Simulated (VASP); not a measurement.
# TiH2 (P4/mmm) in VASP: single point with PBE

Aim: the single point of TiH2 with PBE.

Everything below comes from runs of VASP 6.6.1. Logs are shortened: lines on timing, memory, paths and dates and some standing lists are left out, and cuts for length are marked.

### Step 1. The cell of the first run

Symmetry: P4/mmm, No. 123, tetragonal system. The conventional cell has a = 2.919 Å, b = 2.919 Å, c = 2.734 Å, α = 90.00°, β = 90.00°, γ = 90.00°. Within 2.6 Å of Ti (site symmetry 4/mmm) lie 8 H at 2.00 Å. H (site symmetry mmm) has 4 Ti at 2.00 Å and 4 H at 2.06 Å within 2.6 Å.

The cell was generated, and may not be a known phase.

### Step 2. Single point, PBE

Contents of INCAR:

```
SYSTEM = TiH2
PREC     = Accurate       ! precision mode
ENCUT    = 500            ! plane-wave cutoff, eV
EDIFF    = 1E-6           ! SCF threshold, eV
ISMEAR   = 0              ! smearing method
SIGMA    = 0.1            ! smearing width, eV
LREAL    = .False.        ! projectors in reciprocal space
LASPH    = .True.         ! aspherical terms in the spheres
NELM     = 120            ! most SCF steps
ALGO     = Normal         ! electronic algorithm
ISIF     = 2              ! what is computed and relaxed
LWAVE    = .False.        ! write WAVECAR
LCHARG   = .True.         ! write CHGCAR
GGA      = PE             ! functional
LELF     = .True.         ! ELF
LVHAR    = .True.       
NBANDS   = 14             ! bands
GGA_COMPAT= .False.
```

Contents of KPOINTS:

```
Automatic mesh
0
Gamma
  16 16 16
  0 0 0
```

Contents of POSCAR:

```
TiH2
1.0
    2.9187088092      0.0000000000      0.0000000000
    0.0000000000      2.9187088092      0.0000000000
    0.0000000000      0.0000000000      2.7343041500
Ti H
1 2
Direct
    0.0000000000      0.0000000000      0.0000000000
    0.5000000000      0.0000000000      0.5000000000
    0.0000000000      0.5000000000      0.5000000000
```

Potentials or basis: VASP PAW PBE potentials, release 64 (Ti_sv, H).

Command:

```
cat potpaw_PBE.64/Ti_sv/POTCAR potpaw_PBE.64/H/POTCAR > POTCAR
mpirun -np 1 vasp_std > vasp.out
```

OUTCAR:

```text
SYSTEM = TiH2
   PREC = Accurate
   ENCUT = 500
   EDIFF = 1E-6
   ISMEAR = 0
   LREAL = .False.
   LASPH = .True.
   NELM = 120
   ISIF = 2
   GGA = PE

 ion  position               nearest neighbor table
   1  0.000  0.000  0.000-
   2  0.500  0.000  0.500-
   3  0.000  0.500  0.500-

  LATTYP: Found a simple tetragonal cell.
 ALAT       =     2.9187088092
 C/A-ratio  =     0.9368197819

  Lattice vectors:

 A1 = (   2.9187088092,   0.0000000000,   0.0000000000)
 A2 = (   0.0000000000,   2.9187088092,   0.0000000000)
 A3 = (   0.0000000000,   0.0000000000,   2.7343041500)

Analysis of symmetry for initial positions (statically):
=====================================================================
 Subroutine PRICEL returns:
 Original cell was already a primitive cell.

 Routine SETGRP: Setting up the symmetry group for a
 simple tetragonal supercell.

 Subroutine GETGRP returns: Found 16 space group operations
 (whereof 16 operations were pure point group operations)
 out of a pool of 16 trial point group operations.

The static configuration has the point symmetry D_4h.

Analysis of symmetry for dynamics (positions and initial velocities):
=====================================================================
 Subroutine PRICEL returns:
 Original cell was already a primitive cell.

 Routine SETGRP: Setting up the symmetry group for a
 simple tetragonal supercell.

 Subroutine GETGRP returns: Found 16 space group operations
 (whereof 16 operations were pure point group operations)
 out of a pool of 16 trial point group operations.

The dynamic configuration has the point symmetry D_4h.

 Subroutine INISYM returns: Found 16 space group operations
 (whereof 16 operations are pure point group operations),
 and found     1 'primitive' translations

----------------------------------------------------------------------------------------

                                     Primitive cell

  volume of cell :      23.2932

  direct lattice vectors                    reciprocal lattice vectors
     2.918708809  0.000000000  0.000000000     0.342617255  0.000000000  0.000000000
     0.000000000  2.918708809  0.000000000     0.000000000  0.342617255  0.000000000
     0.000000000  0.000000000  2.734304150     0.000000000  0.000000000  0.365723762

  length of vectors
     2.918708809  2.918708809  2.734304150     0.342617255  0.342617255  0.365723762

  position of ions in fractional coordinates (direct lattice)
     0.000000000  0.000000000  0.000000000
     0.500000000  0.000000000  0.500000000
     0.000000000  0.500000000  0.500000000

  ion indices of the primitive-cell ions
   primitive index   ion index
                 1           1
                 2           2
                 3           3

----------------------------------------------------------------------------------------

 KPOINTS: Automatic mesh

Automatic generation of k-mesh.
 Grid dimensions read from file:
 generate k-points for:   16   16   16

 Generating k-lattice:

  Cartesian coordinates                     Fractional coordinates (reciprocal lattice)
     0.021413578  0.000000000  0.000000000     0.062500000  0.000000000  0.000000000
     0.000000000  0.021413578  0.000000000     0.000000000  0.062500000  0.000000000
     0.000000000  0.000000000  0.022857735     0.000000000  0.000000000  0.062500000

  Length of vectors
     0.021413578  0.021413578  0.022857735

  Shift w.r.t. Gamma in fractional coordinates (k-lattice)
     0.000000000  0.000000000  0.000000000

 Subroutine IBZKPT returns following result:
 ===========================================

 Found    405 irreducible k-points:

 Following reciprocal coordinates:
            Coordinates               Weight
  0.000000  0.000000  0.000000      1.000000
  0.062500  0.000000  0.000000      4.000000
  0.125000  0.000000  0.000000      4.000000
  0.187500  0.000000  0.000000      4.000000
  0.250000  0.000000  0.000000      4.000000
  0.312500  0.000000  0.000000      4.000000
[... 16 lines left out ...]
  0.437500  0.125000  0.000000      8.000000
  0.500000  0.125000  0.000000      4.000000
 [... further k-points ...]
   k-points           NKPTS =    405   k-points in BZ     NKDIM =    405   number of bands    NBANDS=     14
   number of dos      NEDOS =    301   number of ions     NIONS =      3
   total plane-waves  NPLWV =  11520
   dimension x,y,z NGX =    24 NGY =   24 NGZ =   20
   dimension x,y,z NGXF=    48 NGYF=   48 NGZF=   40
   ions per type =               1   2
   NGX,Y,Z   is equivalent  to a cutoff of  13.67, 13.67, 12.16 a.u.
   NGXF,Y,Z  is equivalent  to a cutoff of  27.34, 27.34, 24.32 a.u.
 SYSTEM =  TiH2
   PREC   = accura    normal or accurate (medium, high low for compatibility)
   ISTART =      0    job   : 0-new  1-cont  2-samecut
   ICHARG =      2    charge: 1-file 2-atom 10-const
   ISPIN  =      1    spin polarized calculation?
   LNONCOLLINEAR =      F non collinear calculations
   LSORBIT =      F    spin-orbit coupling
   LASPH  =      T    aspherical Exc in radial PAW
   ENCUT  =  500.0 eV  36.75 Ry    6.06 a.u.   5.32  5.32  4.99*2*pi/ulx,y,z
   NELM   =    120;   NELMIN=  2; NELMDL= -5     # of ELM steps
   EDIFF  = 0.1E-05   stopping-criterion for ELM
   LREAL  =      F    real-space projection
   EDIFFG = 0.1E-04   stopping-criterion for IOM
   NSW    =      0    number of steps for IOM
   IBRION =     -1    ionic relax: 0-MD 1-quasi-New 2-CG
   NFREE  =      0    steps in history (QN), initial steepest desc. (CG)
   ISIF   =      2    stress and relaxation
   ISYM   =      2    0-nonsym 1-usesym 2-fastsym
   POTIM  = 0.5000    time-step for ionic-motion
   TEBEG  =    0.0;   TEEND  =   0.0 temperature during run
   PSTRESS=    0.0 pullay stress
   NELECT =      14.0000    total number of electrons
   NUPDOWN=      -1.0000    fix difference up-down
   EMIN   =  10.00;   EMAX   =-10.00  energy-range for DOS
   EFERMI =   0.00;   METHOD = LEGACY
   ISMEAR =     0;   SIGMA  =   0.10  broadening in eV -4-tet -1-fermi 0-gaus
   EFERMI_NEDOS =   21; number of points for ismear=-14 and -15
   IALGO  =     38    algorithm
   IMIX   =      4    mixing-type and parameters
     AMIX     =   0.40;   BMIX     =  1.00
     AMIX_MAG =   1.60;   BMIX_MAG =  1.00
  volume/ion in A,a.u.               =       7.76        52.40
  Fermi-wavevector in a.u.,A,eV,Ry     =   1.381576  2.610800 25.970144  1.908752
  Thomas-Fermi vector in A             =   2.506347
   LORBIT       =      0    0 simple, 1 ext, 2 COOP (PROOUT), +10 PAW based schemes
   GGA     = PE    functional components
   LHFCALC =     F    Hartree Fock is set to
   AEXX    =    0.0000 exact exchange contribution
   IVDW    =     0    specifies the selected vdW correction
   LEPSILON=     F    determine dielectric tensor
   LRPA    =     F    only Hartree local field effects (RPA)
 non-spin polarized calculation
 Gauss-broadening in eV      SIGMA  =   0.10
  energy-cutoff  :      500.00
  volume of cell :       23.29
 maximum number of plane-waves:       610
 NGX is ok and might be reduce to    24
   NGX = 11   NGY = 11   NGZ =  9

 number of electron      14.0000007 magnetization

 Free energy of the ion-electron system (eV)
  ---------------------------------------------------
  ext. energy  EPLUGINS =         0.00000000
  ---------------------------------------------------
  free energy    TOTEN  =       -15.08103188 eV

  energy without entropy =      -15.07361562  energy(sigma->0) =      -15.07732375

 E-fermi :   6.7348     XC(G=0): -11.1642

 val. band max:        6.7321272948   @ k =   0.3750   0.3125   0.1250
 cond. band min:       6.7404257161   @ k =   0.4375   0.0625   0.3125
 fundamental gap:      0.0082984213
 Fermi energy:         6.7347752066

 k-point     1 :       0.0000    0.0000    0.0000
  band No.  band energies     occupation
      1     -50.2303      2.00000
      2     -26.3587      2.00000
      3     -26.3587      2.00000
      4     -26.0446      2.00000
      5      -3.1247      2.00000
      6       3.0665      2.00000
      7       5.3553      2.00000
      8       9.2773      0.00000
      9       9.6003      0.00000
     10       9.6003      0.00000
     11      13.4364      0.00000
     12      16.9886      0.00000
     13      16.9886      0.00000
     14      19.3600      0.00000

 k-point     2 :       0.0625    0.0000    0.0000
  band No.  band energies     occupation
      1     -50.2286      2.00000
      2     -26.3737      2.00000
      3     -26.3575      2.00000
      4     -26.0434      2.00000
      5      -3.0537      2.00000
      6       3.0708      2.00000
      7       5.3803      2.00000
      8       9.2115      0.00000
      9       9.5396      0.00000
     10       9.6042      0.00000
     11      13.1653      0.00000
     12      17.0472      0.00000
     13      17.1159      0.00000
     14      19.4869      0.00000

 k-point     3 :       0.1250    0.0000    0.0000
  band No.  band energies     occupation
      1     -50.2240      2.00000
      2     -26.4164      2.00000
      3     -26.3541      2.00000
      4     -26.0399      2.00000
      5      -2.8438      2.00000
      6       3.0716      2.00000
      7       5.4474      2.00000
      8       9.0320      0.00000
      9       9.3726      0.00000
     10       9.6156      0.00000
     11      12.5290      0.00000
     12      17.0973      0.00000
     13      17.4802      0.00000
     14      19.4748      0.00000
[... 324 lines left out ...]
 k-point    23 :       0.4375    0.1250    0.0000
  band No.  band energies     occupation
      1     -50.1834      2.00000
      2     -26.7232      2.00000
      3     -26.3841      2.00000
      4     -26.0099      2.00000
      5       0.0199      2.00000
      6       1.7927      2.00000
      7       5.8988      2.00000
      8       7.4604      0.00000
      9       8.3516      0.00000
     10       9.5051      0.00000
     11      10.6266      0.00000
     12      15.5169      0.00000
     13      18.1793      0.00000
     14      22.1977      0.00000

 k-point    24 :       0.5000    0.1250    0.0000
  band No.  band energies     occupation
      1     -50.1818      2.00000
      2     -26.7375      2.00000
      3     -26.3829      2.00000
      4     -26.0087      2.00000
      5       0.3917      2.00000
      6       1.4458      2.00000
      7       5.9344      2.00000
      8       7.3952      0.00000
      9       8.3094      0.00000
     10       9.5100      0.00000
     11      10.6286      0.00000
     12      15.4597      0.00000
     13      18.2912      0.00000
     14      21.8851      0.00000

 [... further k-points ...]

------------------------ aborting loop because EDIFF is reached ----------------------------------------

  FORCE on cell =-STRESS in cart. coord.  units (eV):
  Direction    XX          YY          ZZ          XY          YZ          ZX
  --------------------------------------------------------------------------------------
  -------------------------------------------------------------------------------------
  Total       -0.0572714     -0.0572714     -0.0410401      0.0000000      0.0000000     -0.0000000
  in kB       -3.9393116     -3.9393116     -2.8228675      0.0000000      0.0000000     -0.0000000
  external PRESSURE =      -3.5671636 kB  Pullay stress =       0.0000000 kB

 VOLUME and BASIS-vectors are now :
 -----------------------------------------------------------------------------
  energy-cutoff  :      500.00
  volume of cell :       23.29
      direct lattice vectors                 reciprocal lattice vectors
     2.918708809  0.000000000  0.000000000     0.342617255  0.000000000  0.000000000
     0.000000000  2.918708809  0.000000000     0.000000000  0.342617255  0.000000000
     0.000000000  0.000000000  2.734304150     0.000000000  0.000000000  0.365723762

 POSITION                                       TOTAL-FORCE (eV/Angst)
 -----------------------------------------------------------------------------------
      0.00000      0.00000      0.00000         0.000000      0.000000      0.000000
      1.45935      0.00000      1.36715         0.000000      0.000000      0.000000
      0.00000      1.45935      1.36715         0.000000      0.000000      0.000000
 -----------------------------------------------------------------------------------
    total drift:                                0.000000     -0.000000      0.000000

  FREE ENERGIE OF THE ION-ELECTRON SYSTEM (eV)
  ---------------------------------------------------
  free  energy   TOTEN  =       -15.0810318832 eV

  energy  without entropy=      -15.0736156197  energy(sigma->0) =      -15.07732375
```

Wall time 87 s (1 thread of Intel Xeon 8481C, shared host); peak memory 0.24 GiB.

Results:

- Free energy: -15.0810 eV
- Pressure: -0.4 GPa
- Band gap on the k mesh: zero (bands 7 and 8 overlap by 1.72 eV)

Stress tensor (GPa, compression positive):
```
-0.39  0.00  0.00
 0.00 -0.39  0.00
 0.00  0.00 -0.28
```
